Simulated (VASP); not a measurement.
# KZnF3 (Pm-3m) in VASP: a series of runs

Runs on KZnF3. Level: r2SCAN. Tasks: single point.

All numbers are computed with VASP 6.6.1; they aren't measurements. Logs are shortened: lines on timing, memory, paths and dates and some standing lists are left out, and cuts for length are marked.

**1. The cell of the first run**

It takes space group Pm-3m (No. 221, cubic). The conventional cell has a = 4.005 Å, b = 4.005 Å, c = 4.005 Å, α = 90.00°, β = 90.00°, γ = 90.00°. Within 3.7 Å of K (site symmetry m-3m) lie 12 F at 2.83 Å and 8 Zn at 3.47 Å. Zn (site symmetry m-3m) has 6 F at 2.00 Å within 2.7 Å. Within 2.7 Å of F (site symmetry 4/mmm) lie 2 Zn at 2.00 Å.

**2. Single point, r2SCAN (12.85 Å³/atom)**

Input file POSCAR:

```
KZnF3
1.0
    4.0052949194      0.0000000000      0.0000000000
    0.0000000000      4.0052949194      0.0000000000
    0.0000000000      0.0000000000      4.0052949194
K Zn F
1 1 3
Direct
    0.0000000000      0.0000000000      0.0000000000
    0.5000000000      0.5000000000      0.5000000000
    0.5000000000      0.5000000000      0.0000000000
    0.0000000000      0.5000000000      0.5000000000
    0.5000000000      0.0000000000      0.5000000000
```

Input file INCAR.step1:

```
SYSTEM = KZnF3
  PREC = Accurate
  ENCUT = 660
  ISMEAR = 0
  SIGMA = 0.01
  LREAL = .FALSE.
  LASPH = .TRUE.
  NELM = 120
  NBANDS = 29
  GGA = PE
  ALGO = Normal
  EDIFF = 1E-5
  LWAVE = .TRUE.
  LCHARG = .FALSE.
  GGA_COMPAT = .FALSE.
```

Input file INCAR.step2:

```
SYSTEM = KZnF3
  PREC = Accurate
  ENCUT = 660
  EDIFF = 1E-6
  ISMEAR = 0
  SIGMA = 0.01
  LREAL = .FALSE.
  LASPH = .TRUE.
  NELM = 120
  ALGO = Normal
  ISIF = 2
  LWAVE = .FALSE.
  LCHARG = .TRUE.
  METAGGA = R2SCAN
  LMIXTAU = .TRUE.
  LELF = .TRUE.
  LVHAR = .TRUE.
  NBANDS = 29
  ISTART = 1
  GGA_COMPAT = .FALSE.
```

Input file KPOINTS:

```
Automatic mesh
0
G
  6 6 6
  0 0 0
```

Potentials or basis: VASP PAW PBE potentials, release 64 (K_sv, Zn, F).

Started as:

```bash
$ cat potpaw_PBE.64/K_sv/POTCAR potpaw_PBE.64/Zn/POTCAR potpaw_PBE.64/F/POTCAR > POTCAR
$ cp INCAR.step1 INCAR
$ mpirun -np 1 vasp_std > vasp.out
$ cp INCAR.step2 INCAR
$ mpirun -np 1 vasp_std > vasp.out
```

OUTCAR:

```text
SYSTEM = KZnF3
   PREC = Accurate
   ENCUT = 660
   EDIFF = 1E-6
   ISMEAR = 0
   LREAL = .FALSE.
   LASPH = .TRUE.
   NELM = 120
   ISIF = 2
   METAGGA = R2SCAN
   ISTART = 1

 ion  position               nearest neighbor table
   1  0.000  0.000  0.000-   3 2.83   4 2.83   5 2.83   4 2.83   5 2.83   3 2.83   4 2.83   4 2.83
                             3 2.83   5 2.83   5 2.83   3 2.83
   2  0.500  0.500  0.500-   3 2.00   4 2.00   5 2.00   3 2.00   5 2.00   4 2.00
   3  0.500  0.500  0.000-   2 2.00   2 2.00   1 2.83   1 2.83   1 2.83   1 2.83
   4  0.000  0.500  0.500-   2 2.00   2 2.00   1 2.83   1 2.83   1 2.83   1 2.83
   5  0.500  0.000  0.500-   2 2.00   2 2.00   1 2.83   1 2.83   1 2.83   1 2.83

  LATTYP: Found a simple cubic cell.
 ALAT       =     4.0052949194

  Lattice vectors:

 A1 = (   4.0052949194,   0.0000000000,   0.0000000000)
 A2 = (   0.0000000000,   4.0052949194,   0.0000000000)
 A3 = (   0.0000000000,   0.0000000000,   4.0052949194)

Analysis of symmetry for initial positions (statically):
=====================================================================
 Subroutine PRICEL returns:
 Original cell was already a primitive cell.

 Routine SETGRP: Setting up the symmetry group for a
 simple cubic supercell.

 Subroutine GETGRP returns: Found 48 space group operations
 (whereof 48 operations were pure point group operations)
 out of a pool of 48 trial point group operations.

The static configuration has the point symmetry O_h .

Analysis of symmetry for dynamics (positions and initial velocities):
=====================================================================
 Subroutine PRICEL returns:
 Original cell was already a primitive cell.

 Routine SETGRP: Setting up the symmetry group for a
 simple cubic supercell.

 Subroutine GETGRP returns: Found 48 space group operations
 (whereof 48 operations were pure point group operations)
 out of a pool of 48 trial point group operations.

The dynamic configuration has the point symmetry O_h .

 Subroutine INISYM returns: Found 48 space group operations
 (whereof 48 operations are pure point group operations),
 and found     1 'primitive' translations

----------------------------------------------------------------------------------------

                                     Primitive cell

  volume of cell :      64.2545

  direct lattice vectors                    reciprocal lattice vectors
     4.005294919  0.000000000  0.000000000     0.249669505  0.000000000  0.000000000
     0.000000000  4.005294919  0.000000000     0.000000000  0.249669505  0.000000000
     0.000000000  0.000000000  4.005294919     0.000000000  0.000000000  0.249669505

  length of vectors
     4.005294919  4.005294919  4.005294919     0.249669505  0.249669505  0.249669505

  position of ions in fractional coordinates (direct lattice)
     0.000000000  0.000000000  0.000000000
     0.500000000  0.500000000  0.500000000
     0.500000000  0.500000000  0.000000000
     0.000000000  0.500000000  0.500000000
     0.500000000  0.000000000  0.500000000

  ion indices of the primitive-cell ions
   primitive index   ion index
                 1           1
                 2           2
                 3           3
                 4           4
                 5           5

----------------------------------------------------------------------------------------

 KPOINTS: Automatic mesh

Automatic generation of k-mesh.
 Grid dimensions read from file:
 generate k-points for:    6    6    6

 Generating k-lattice:

  Cartesian coordinates                     Fractional coordinates (reciprocal lattice)
     0.041611584  0.000000000  0.000000000     0.166666667  0.000000000  0.000000000
     0.000000000  0.041611584  0.000000000     0.000000000  0.166666667  0.000000000
     0.000000000  0.000000000  0.041611584     0.000000000  0.000000000  0.166666667

  Length of vectors
     0.041611584  0.041611584  0.041611584

  Shift w.r.t. Gamma in fractional coordinates (k-lattice)
     0.000000000  0.000000000  0.000000000

 Subroutine IBZKPT returns following result:
 ===========================================

 Found     20 irreducible k-points:

 Following reciprocal coordinates:
            Coordinates               Weight
  0.000000  0.000000  0.000000      1.000000
  0.166667  0.000000  0.000000      6.000000
  0.333333  0.000000  0.000000      6.000000
  0.500000  0.000000  0.000000      3.000000
  0.166667  0.166667  0.000000     12.000000
  0.333333  0.166667  0.000000     24.000000
[... 12 lines left out ...]
  0.500000  0.500000  0.333333      6.000000
  0.500000  0.500000  0.500000      1.000000
   k-points           NKPTS =     20   k-points in BZ     NKDIM =     20   number of bands    NBANDS=     29
   number of dos      NEDOS =    301   number of ions     NIONS =      5
   total plane-waves  NPLWV =  46656
   dimension x,y,z NGX =    36 NGY =   36 NGZ =   36
   dimension x,y,z NGXF=    72 NGYF=   72 NGZF=   72
   ions per type =               1   1   3
   NGX,Y,Z   is equivalent  to a cutoff of  14.94, 14.94, 14.94 a.u.
   NGXF,Y,Z  is equivalent  to a cutoff of  29.88, 29.88, 29.88 a.u.
 SYSTEM =  KZnF3
   PREC   = accura    normal or accurate (medium, high low for compatibility)
   ISTART =      1    job   : 0-new  1-cont  2-samecut
   ICHARG =      0    charge: 1-file 2-atom 10-const
   ISPIN  =      1    spin polarized calculation?
   LNONCOLLINEAR =      F non collinear calculations
   LSORBIT =      F    spin-orbit coupling
   LASPH  =      T    aspherical Exc in radial PAW
   ENCUT  =  660.0 eV  48.51 Ry    6.96 a.u.   8.39  8.39  8.39*2*pi/ulx,y,z
   NELM   =    120;   NELMIN=  2; NELMDL=  0     # of ELM steps
   EDIFF  = 0.1E-05   stopping-criterion for ELM
   LREAL  =      F    real-space projection
   EDIFFG = 0.1E-04   stopping-criterion for IOM
   NSW    =      0    number of steps for IOM
   IBRION =     -1    ionic relax: 0-MD 1-quasi-New 2-CG
   NFREE  =      0    steps in history (QN), initial steepest desc. (CG)
   ISIF   =      2    stress and relaxation
   ISYM   =      2    0-nonsym 1-usesym 2-fastsym
   POTIM  = 0.5000    time-step for ionic-motion
   TEBEG  =    0.0;   TEEND  =   0.0 temperature during run
   PSTRESS=    0.0 pullay stress
   NELECT =      42.0000    total number of electrons
   NUPDOWN=      -1.0000    fix difference up-down
   EMIN   =  10.00;   EMAX   =-10.00  energy-range for DOS
   EFERMI =   0.00;   METHOD = LEGACY
   ISMEAR =     0;   SIGMA  =   0.01  broadening in eV -4-tet -1-fermi 0-gaus
   EFERMI_NEDOS =   21; number of points for ismear=-14 and -15
   IALGO  =     38    algorithm
   IMIX   =      4    mixing-type and parameters
     AMIX     =   0.40;   BMIX     =  1.00
     AMIX_MAG =   1.60;   BMIX_MAG =  1.00
  volume/ion in A,a.u.               =      12.85        86.72
  Fermi-wavevector in a.u.,A,eV,Ry     =   1.420769  2.684864 27.464505  2.018584
  Thomas-Fermi vector in A             =   2.541649
   LORBIT       =      0    0 simple, 1 ext, 2 COOP (PROOUT), +10 PAW based schemes
   METAGGA = R2SCAN    functional components
   LHFCALC =     F    Hartree Fock is set to
   AEXX    =    0.0000 exact exchange contribution
   IVDW    =     0    specifies the selected vdW correction
   LEPSILON=     F    determine dielectric tensor
   LRPA    =     F    only Hartree local field effects (RPA)
 non-spin polarized calculation
 Gauss-broadening in eV      SIGMA  =   0.01
  energy-cutoff  :      660.00
  volume of cell :       64.25
 maximum number of plane-waves:      2517
 NGX is ok and might be reduce to    36

 number of electron      42.0000004 magnetization

 Free energy of the ion-electron system (eV)
  ---------------------------------------------------
  ext. energy  EPLUGINS =         0.00000000
  ---------------------------------------------------
  free energy    TOTEN  =       -38.34614550 eV

  energy without entropy =      -38.34614550  energy(sigma->0) =      -38.34614550

 E-fermi :  -0.8384     XC(G=0): -10.6612

 val. band max:       -0.8836541901   @ k =   0.5000   0.5000   0.5000
 cond. band min:       3.7871757325   @ k =   0.0000   0.0000   0.0000
 fundamental gap:      4.6708299226
 Fermi energy:        -0.8383640264

 k-point     1 :       0.0000    0.0000    0.0000
  band No.  band energies     occupation
      1     -29.1940      2.00000
      2     -24.0267      2.00000
      3     -23.3863      2.00000
      4     -23.3863      2.00000
      5     -11.9205      2.00000
      6     -11.9205      2.00000
[... 21 lines left out ...]
     28      10.8092      0.00000
     29      14.5310      0.00000

 k-point     2 :       0.1667    0.0000    0.0000
  band No.  band energies     occupation
      1     -29.1872      2.00000
      2     -23.9945      2.00000
      3     -23.4171      2.00000
      4     -23.3846      2.00000
      5     -11.9182      2.00000
      6     -11.9077      2.00000
[... 21 lines left out ...]
     28      10.8870      0.00000
     29      14.2637      0.00000

 k-point     3 :       0.3333    0.0000    0.0000
  band No.  band energies     occupation
      1     -29.1734      2.00000
      2     -23.9187      2.00000
      3     -23.4899      2.00000
      4     -23.3811      2.00000
      5     -11.9135      2.00000
      6     -11.8818      2.00000
[... 21 lines left out ...]
     28      11.0563      0.00000
     29      13.6754      0.00000

 k-point     4 :       0.5000    0.0000    0.0000
  band No.  band energies     occupation
      1     -29.1665      2.00000
      2     -23.8700      2.00000
      3     -23.5369      2.00000
      4     -23.3793      2.00000
      5     -11.9111      2.00000
      6     -11.8687      2.00000
[... 21 lines left out ...]
     28      12.2872      0.00000
     29      12.5330      0.00000

 k-point     5 :       0.1667    0.1667    0.0000
  band No.  band energies     occupation
      1     -29.1809      2.00000
      2     -23.9610      2.00000
      3     -23.4294      2.00000
      4     -23.3997      2.00000
      5     -11.9367      2.00000
      6     -11.8952      2.00000
[... 21 lines left out ...]
     28      10.9352      0.00000
     29      13.7964      0.00000
[... 382 lines left out ...]
     28      11.5609      0.00000
     29      13.2928      0.00000

 k-point    18 :       0.5000    0.3333    0.3333
  band No.  band energies     occupation
      1     -29.1418      2.00000
      2     -23.6244      2.00000
      3     -23.5447      2.00000
      4     -23.4994      2.00000
      5     -12.0471      2.00000
      6     -12.0414      2.00000
[... 21 lines left out ...]
     28      12.5483      0.00000
     29      12.6444      0.00000

 k-point    19 :       0.5000    0.5000    0.3333
  band No.  band energies     occupation
      1     -29.1383      2.00000
      2     -23.5583      2.00000
      3     -23.5428      2.00000
      4     -23.5428      2.00000
      5     -12.0720      2.00000
      6     -12.0720      2.00000
[... 21 lines left out ...]
     28      12.5469      0.00000
     29      13.0360      0.00000

 k-point    20 :       0.5000    0.5000    0.5000
  band No.  band energies     occupation
      1     -29.1352      2.00000
      2     -23.5386      2.00000
      3     -23.5386      2.00000
      4     -23.5386      2.00000
      5     -12.0987      2.00000
      6     -12.0987      2.00000
[... 21 lines left out ...]
     28      12.4627      0.00000
     29      13.6026      0.00000

------------------------ aborting loop because EDIFF is reached ----------------------------------------

  FORCE on cell =-STRESS in cart. coord.  units (eV):
  Direction    XX          YY          ZZ          XY          YZ          ZX
  --------------------------------------------------------------------------------------
  -------------------------------------------------------------------------------------
  Total        1.1948726      1.1948726      1.1948726      0.0000000      0.0000000     -0.0000000
  in kB       29.7939919     29.7939919     29.7939919      0.0000000      0.0000000     -0.0000000
  external PRESSURE =      29.7939919 kB  Pullay stress =       0.0000000 kB

 VOLUME and BASIS-vectors are now :
 -----------------------------------------------------------------------------
  energy-cutoff  :      660.00
  volume of cell :       64.25
      direct lattice vectors                 reciprocal lattice vectors
     4.005294919  0.000000000  0.000000000     0.249669505  0.000000000  0.000000000
     0.000000000  4.005294919  0.000000000     0.000000000  0.249669505  0.000000000
     0.000000000  0.000000000  4.005294919     0.000000000  0.000000000  0.249669505

 POSITION                                       TOTAL-FORCE (eV/Angst)
 -----------------------------------------------------------------------------------
      0.00000      0.00000      0.00000         0.000000      0.000000      0.000000
      2.00265      2.00265      2.00265         0.000000      0.000000      0.000000
      2.00265      2.00265      0.00000         0.000000      0.000000      0.000000
      0.00000      2.00265      2.00265         0.000000      0.000000      0.000000
      2.00265      0.00000      2.00265         0.000000      0.000000      0.000000
 -----------------------------------------------------------------------------------
    total drift:                                0.000000      0.000000      0.000000

  FREE ENERGIE OF THE ION-ELECTRON SYSTEM (eV)
  ---------------------------------------------------
  free  energy   TOTEN  =       -38.3461455048 eV

  energy  without entropy=      -38.3461455048  energy(sigma->0) =      -38.34614550
```

Run time: 3 min. Hardware: 1 thread of Intel Xeon (Emerald Rapids), shared host; peak memory 0.24 GiB.

What came out:

```
Free energy            : -38.3461 eV
Pressure               : 3.0 GPa
Band gap on the k mesh : 4.67 eV (least direct gap 6.86 eV)
```

Levels at points of the mesh, in eV from the valence-band top:
| k point | band 19 | band 20 | band 21 | band 22 | band 23 | band 24 |
| --- | --- | --- | --- | --- | --- | --- |
| (0.00, 0.00, 0.00) | -2.19 | -2.19 | -2.19 | 4.67 | 9.14 | 9.14 |
| (0.50, 0.00, 0.00) | -1.93 | -1.93 | -1.53 | 7.53 | 9.05 | 10.16 |
| (0.50, 0.50, 0.00) | -2.01 | -1.85 | 0.00 | 8.97 | 10.78 | 11.12 |
| (0.50, 0.50, 0.50) | -1.83 | 0.00 | 0.00 | 9.15 | 9.15 | 9.15 |

Caveat: the PAW data sets were made with another functional, which shifts forces and pressure a little. A k mesh can miss the band edges.

[end of part 1 of 2]
